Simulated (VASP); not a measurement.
The system is SnO2, a slab with vacuum.

```
Sn O
1.0
     3.02949    0.00000    0.00000
    -1.51474    2.62361    0.00000
     0.00000    0.00000   28.53365
Sn O
1 2
Direct
  0.00000 0.00000 0.31542
  0.33333 0.66667 0.35280
  0.66667 0.33333 0.27803
```

This cell differs from its parent crystal: strain -5.0%.

Base run:

```yaml
Program: VASP 6.6.1
Functional: r2SCAN
Potentials_or_basis: VASP PAW PBE potentials, release 64 (Sn_d, O)
Cutoff: 520 eV
k_mesh: 12 × 12 × 1
Occupations: gaussian, width 0.01 eV
Spin: no spin polarisation
```

Its results: band gap on the k mesh 4.36 eV (least direct gap 4.64 eV); largest force 0.118 eV/Å.

Task: The run is repeated on the same cell with these changes: functional from r2SCAN to PBE; occupations from gaussian, width 0.01 eV to fermi-dirac, width 0.02 eV. What comes out?

Result: Band gap on the k mesh 3.71 eV (least direct gap 4.00 eV); largest force 0.718 eV/Å.

Caveats: spin-orbit coupling is left out, which moves the levels of the heavy elements; the PAW data sets were made with another functional, which shifts forces and pressure a little (at least some runs).

A k mesh can miss the band edges.

Wall times with 3 atoms in the input: PBE single point, 4.9 min; r2SCAN single point, 18 min. They ran on one MPI rank of Intel Xeon 8259CL. Launch command: `mpirun -np 1 vasp_std > vasp.out`. The times give a sense of scale, and aren't a controlled comparison. The hosts were shared with other jobs, which can slow a run.
